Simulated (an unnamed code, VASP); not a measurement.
## CoO in VASP and in the unnamed code

File POSCAR:

```
CoO
1.0
    2.5705263100      0.0000000000      0.0000000000
    0.0000000000      2.5705263100      0.0000000000
    0.0000000000      0.0000000000      2.5705263100
Co O
1 1
Direct
    0.0000000000      0.0000000000      0.0000000000
    0.5000000000      0.5000000000      0.5000000000
```

The input INCAR.step1:

```
PREC = Accurate
ENCUT = 520
EDIFF = 1E-5
ISMEAR = -1
SIGMA = 0.05
LREAL = False
LASPH = True
NELM = 150
ALGO = Normal
ISIF = 2
LWAVE = True
ISPIN = 2
MAGMOM = 2 0
LORBIT = 11
LMAXMIX = 4
NBANDS = 18
GGA = PE
```

Contents of INCAR.step2:

```
PREC = Accurate
ENCUT = 520
EDIFF = 1E-6
ISMEAR = -1
SIGMA = 0.05
LREAL = False
LASPH = True
NELM = 150
ALGO = Normal
ISIF = 2
LWAVE = False
LCHARG = True
ISPIN = 2
MAGMOM = 2 0
LORBIT = 11
LMAXMIX = 4
GGA = PS
LHFCALC = True
AEXX = 0.25
HFSCREEN = 0.207
PRECFOCK = Normal
LELF = True
LVHAR = True
NBANDS = 18
ISTART = 1
```

The input KPOINTS:

```
Automatic mesh
0
Gamma
  5 5 5
```

Contents of input:

```
crystal:
  lattice:
    - [2.57052631, 0.0, 0.0]
    - [0.0, 2.57052631, 0.0]
    - [0.0, 0.0, 2.57052631]
  atoms:
    - { symbol: Co, position: [0.0, 0.0, 0.0], spin: 2.0 }
    - { symbol: O, position: [0.5, 0.5, 0.5] }
hamiltonian:
  xc:
    exchange: hjs_pbesol
    correlation: pbesol
    exx: { coeff: 0.25, omega: 0.207 }
  pseudopotentials: { kind: paw }
magnetization:
  spin_polarized: true
kpoints:
  mp_grid: { grid: [5, 5, 5] }
  band_path:
    path:
      - [[0.0, 0.0, 0.0], [0.0, 0.5, 0.0], [0.5, 0.5, 0.0], [0.0, 0.0, 0.0], [0.5, 0.5, 0.5], [0.0, 0.5, 0.0]]
      - [[0.5, 0.5, 0.0], [0.5, 0.5, 0.5]]
    npoints: 4
scf:
  occupations: { method: fermi_dirac, width: 0.05 }
  n_extra_bands: 6
output:
  forces: true
  stress: true
  eigenvalues: true
  fatbands: false
```

Alike in both runs: functional PBEsol-based screened hybrid with a share of 0.25 of exact exchange and HFSCREEN = 0.207; k mesh 5 × 5 × 5; occupations fermi-dirac, width 0.05 eV; collinear spin.

```csv
,VASP,unnamed code
version,VASP 6.6.1,unnamed code
potentials or method,"VASP PAW PBE potentials, release 64 (Co, O)",unnamed-code PAW
plane-wave cutoff (eV),520,420
valence electrons in the cell,15,23
task,single point,band structure
```

|  | VASP | unnamed code | unnamed code less VASP |
| --- | --- | --- | --- |
| gap on the k mesh at the Fermi level (eV) | 3.33 | 3.29 | -0.040 |
| least direct gap on the mesh (eV) | 3.65 | 3.62 | -0.036 |
| pressure (GPa) | 5.3 | 5.3 | -0.01 |
| net moment per atom (μB) | 1.50 | 1.50 | 0.000 |
| size of the moment on the site where the two differ most (μB) | 2.66 | 2.63 | -0.031 |

VASP's potentials were made for PBE, not for PBEsol-based screened hybrid. Site moments also hang on the region over which each program counts them. The functional is the same, so the differences come from potentials, cutoffs and numerics. VASP's potentials hold 15 valence electrons a cell and the unnamed code's 23, so a difference there can come from the potentials and not from the codes.

The k mesh is coarse, so the values compare programs but aren't converged. Noted on the unnamed code's run: the magnetic or orbital state may not be the lowest; the k mesh misses the band edges, so the gap on the mesh is wider than the one along the path.

Time and hardware:

- unnamed code: 145 s of wall time on 1 NVIDIA H100 GPU, with 2 threads of an AMD EPYC 7R13 (Zen 3).

Each run was timed once on a shared host, so it is rough. A time includes anything else that the run computed. The unnamed code was a development build.
